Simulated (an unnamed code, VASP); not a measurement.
One calculation of MoH3, two programs

Contents of INCAR:

```
SYSTEM = MoH3
  PREC = Accurate
  ENCUT = 600
  EDIFF = 1E-6
  ISMEAR = 0
  SIGMA = 0.1
  LREAL = .FALSE.
  LASPH = .TRUE.
  NELM = 100
  ALGO = Normal
  ISIF = 3
  LWAVE = .FALSE.
  LCHARG = .FALSE.
  GGA = PE
  IBRION = 2
  NSW = 90
  EDIFFG = -0.04
```

Contents of KPOINTS:

```
Automatic mesh
0
G
  6 6 6
  0 0 0
```

Contents of POSCAR:

```
MoH3
1.0
    3.6227471200      0.0000000000      0.0000000000
    0.0000000000      3.6227471200      0.0000000000
    0.0000000000      0.0000000000      3.6227471200
H Mo
3 1
Direct
    0.5000000000      0.0000000000      0.0000000000
    0.0000000000      0.5000000000      0.0000000000
    0.0000000000      0.0000000000      0.5000000000
    0.0000000000      0.0000000000      0.0000000000
```

Input for the unnamed code:

```yaml
crystal:
  lattice:
    - [3.62274712, 0.0, 0.0]
    - [0.0, 3.62274712, 0.0]
    - [0.0, 0.0, 3.62274712]
  atoms:
    - { symbol: H, position: [0.5, 0.0, 0.0] }
    - { symbol: H, position: [0.0, 0.5, 0.0] }
    - { symbol: H, position: [0.0, 0.0, 0.5] }
    - { symbol: Mo, position: [0.0, 0.0, 0.0] }
basis:
  ecutwfc: 420
kpoints:
  mp_grid: { grid: [6, 6, 6] }
hamiltonian:
  xc: pbe
scf:
  occupations: { method: gaussian, width: 0.1 }
  lower_state_search: "off"
output:
  forces: true
  stress: true
  eigenvalues: true
relax:
  adjacent_minimum: "off"
  f_tol: 0.04
  max_steps: 70
  cell: { stress_tol: 0.4 }
```

Change from the starting cell: species swapped into the TaF3 type (Pm-3m, No. 221).

Alike in both runs: task relaxation of cell and atoms; functional PBE; k mesh 6 × 6 × 6; occupations gaussian, width 0.1 eV; no spin polarisation.

|  | VASP | unnamed code |
| --- | --- | --- |
| version | VASP 6.6.1 | unnamed code |
| potentials or method | VASP PAW PBE potentials, release 64 (H, Mo_sv) | scalar-relativistic, plane waves, PAW |
| plane-wave cutoff (eV) | 600 | 420 |
| valence electrons in the cell | 17 | 17 |

|  | VASP | unnamed code | unnamed code less VASP |
| --- | --- | --- | --- |
| gap on the k mesh at the Fermi level, each at its own relaxed structure (eV) | none | none | - |
| relaxed volume (Å³/atom) | 10.99 | 11.00 | +0.016 |
| relaxed length of the cell vector where the two differ most in proportion (Å) | 3.529 | 3.531 | +0.0017 |

A gap of «none» marks a metal or a gap that the smearing closes.

How long it took:

- unnamed code: 6.4 s of wall time on 1 thread of an Intel Xeon at 2.7 GHz, started by `dft run input.yaml --threads 1 --pin off --max-ram 2560MiB --backend cpu --events-out ev --progress --plain --runs-dir out`.

Each time is that of a single run on a host shared with other jobs, which can slow it. The unnamed code's time covers its whole relaxation, of 4 steps. The unnamed code was a development build.
